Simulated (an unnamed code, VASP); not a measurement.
Hf2ClO4 in VASP and in the unnamed code

```
O Hf Cl
1.0
     3.58745    0.00000    0.00000
    -1.79372    3.10682    0.00000
     0.00000    0.00000   21.46123
O Hf Cl
4 2 1
Direct
  0.00000 0.00000 0.18638
  0.33333 0.66667 0.25463
  0.66667 0.33333 0.31822
  0.00000 0.00000 0.38960
  0.66667 0.33333 0.22050
  0.33333 0.66667 0.35277
  0.00000 0.16667 0.50609
```

Alike in both runs: task single point; functional PBE; dispersion D3(BJ); k mesh 9 × 9 × 1; occupations gaussian, width 0.05 eV; collinear spin.

```csv
,VASP,unnamed code
version,VASP 6.6.1,unnamed code
potentials or method,"VASP PAW PBE potentials, release 64 (O, Hf_pv, Cl)","scalar-relativistic, plane waves, PAW"
plane-wave cutoff (eV),520,420
valence electrons in the cell,51,83
```

```csv
,VASP,unnamed code,unnamed code less VASP
gap on the k mesh at the Fermi level (eV),none,none,-
rms of the force components (eV/Å),0.279,0.284,+0.0054
net moment per atom (μB),0.14,0.14,0.000
size of the moment on the site where the two differ most (μB),0.65,0.69,+0.045
```

Site moments also hang on the region over which each program counts them. A gap of «none» marks a metal or a gap that the smearing closes. VASP's potentials hold 51 valence electrons a cell and the unnamed code's 83, so a difference there can come from the potentials and not from the codes. The unnamed code's warnings: xc potential rough in thin density.

Spin-orbit coupling is off throughout.

Time and hardware:

- unnamed code: 219 s of wall time on 1 thread of an Arm Neoverse V2, started by `dft run input.yaml --threads 1 --pin off --max-ram 3072MiB --backend cpu --events-out ev --progress --plain --runs-dir out`.

Each run was timed once on a host shared with other jobs, which can slow it. A run may also have computed things that aren't shown. The unnamed code was a development build.
